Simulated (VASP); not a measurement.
Runs of VASP 6.6.1 on Hf. The structure is that of space group P6_3/mmc (No. 194), or close to it. The cells are those of the table. 

```csv
cell,gap on the mesh (eV),pressure (GPa)
"a = 3.076, b = 3.076, c = 4.881 Å, angles 90.0, 90.0, 120.0°, 2 atoms",none,5.4
"a = 3.199, b = 3.199, c = 5.076 Å, angles 90.0, 90.0, 120.0°, 2 atoms",none,-8.1
"a = 3.238, b = 3.238, c = 5.138 Å, angles 90.0, 90.0, 120.0°, 2 atoms",none,-11.2
"a = 2.988, b = 2.988, c = 4.741 Å, angles 90.0, 90.0, 120.0°, 2 atoms",none,19.3
"a = 3.159, b = 3.159, c = 5.013 Å, angles 90.0, 90.0, 120.0°, 2 atoms",none,(a)
"a = 3.118, b = 3.118, c = 4.948 Å, angles 90.0, 90.0, 120.0°, 2 atoms",none,(b)
"a = 3.033, b = 3.033, c = 4.812 Å, angles 90.0, 90.0, 120.0°, 2 atoms",none,11.7
```

Alike in all rows: task single point; level LDA; potentials or basis VASP PAW LDA potentials, release 64 (Hf_pv); no spin polarisation; k mesh 19 × 19 × 11; cutoff (eV) 520; smearing fermi-dirac 0.1 eV.

Problem. Estimate the missing entries.

Solution. (a) -4.4; (b) 0.1.

Caveats: spin-orbit coupling is left out, which moves the levels of the heavy elements; the cell stands under pressure (at least some runs); the cell stands under tension (at least some runs).

A k mesh can miss the band edges, and the runs leave out spin-orbit coupling on Hf.

A gap of «none» marks levels without a gap at the run's occupations.

Cost: 7 timed runs behind this (LDA single point; inputs of 2 atoms) needed 44 to 54 s of wall time each (median 46 s), on one MPI rank of Intel Xeon 6975P-C (Granite Rapids). Launch command: `mpirun -np 1 vasp_std > vasp.out`. The hosts were shared with other jobs, which can slow a run.
